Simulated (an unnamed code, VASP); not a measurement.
One calculation of Si, two programs

File INCAR:

```
SYSTEM = Si
PREC = Accurate ; ENCUT = 520
EDIFF = 1E-7 ; ISMEAR = -1
SIGMA = 0.05 ; LREAL = .FALSE.
LASPH = .TRUE. ; NELM = 60
ALGO = Normal ; ISIF = 2
LWAVE = .FALSE. ; LCHARG = .FALSE.
GGA = PE ; NBANDS = 11
```

File KPOINTS:

```
regular mesh
0
G
  16 16 16
  0 0 0
```

The input POSCAR:

```
Si
1.0
   -2.2358921622      2.3526035479      1.2664426952
    2.2358921622     -2.3526035479      1.2664426952
    2.2358921622      2.3526035479     -1.2664426952
Si
2
Direct
    0.8070000000      0.5570000000      0.2500000000
    0.1930000000      0.4430000000      0.7500000000
```

Input for the unnamed code:

```yaml
crystal:
  lattice:
    - [-2.2358921622, 2.3526035479, 1.2664426952]
    - [2.2358921622, -2.3526035479, 1.2664426952]
    - [2.2358921622, 2.3526035479, -1.2664426952]
  atoms:
    - { symbol: Si, position: [0.807, 0.557, 0.25] }
    - { symbol: Si, position: [0.193, 0.443, 0.75] }
kpoints:
  mp_grid: { grid: [16, 16, 16] }
  band_path:
    path:
      - [0.0, 0.0, 0.0]
      - [0.5, -0.5, 0.5]
      - [0.4758105458, -0.4758105458, 0.5241894542]
      - [-0.4758105458, 0.4758105458, 0.4758105458]
      - [0.0, 0.0, 0.0]
      - [0.3224458646, 0.3224458646, -0.3224458646]
      - [0.6775541354, -0.3224458646, 0.3224458646]
      - [0.5, -0.5, 0.5]
      - [0.0, 0.0, 0.0]
    npoints: 5
scf:
  occupations: { method: fermi_dirac, width: 0.05 }
hamiltonian:
  xc: pbe
  pseudopotentials: { kind: all_electron, lapw: { basis_error: 0.0005 } }
output:
  forces: true
  stress: true
  eigenvalues: true
```

Change from the starting cell: volume scaled by 0.98.

Alike in both runs: task single point; functional PBE; k mesh 16 × 16 × 16; occupations fermi-dirac, width 0.05 eV; no spin polarisation.

|  | VASP | unnamed code |
| --- | --- | --- |
| version | VASP 6.6.1 | unnamed code |
| potentials or method | VASP PAW PBE potentials, release 64 (Si), cutoff 520 eV | all-electron LAPW, scalar-relativistic |

The unnamed code gave:

```
pressure (GPa)                                                : 19.4
traceless stress, the component that is largest in VASP (GPa) : 2.07
rms of the force components (eV/Å)                            : 0.013
```

Problem. What did VASP give for the same quantities?

Solution. Pressure (GPa): 19.3; traceless stress, the component that is largest in VASP (GPa): 2.08; rms of the force components (eV/Å): 0.012.

Atom by atom the forces differ by 0.002 eV/Å (rms over components). The unnamed code ran all-electron here, and VASP with PAW potentials.

Run times:

- unnamed code: 59 s of wall time on 1 thread of an Arm Neoverse V1, started by `dft run input.yaml --threads 1 --pin off --max-ram 3072MiB --backend cpu --events-out ev --progress --plain --runs-dir out`.

Each time is that of a single run on a shared host, so it is rough. A time includes anything else that the run computed. The unnamed code was a development build. These times show the scale of the cost.
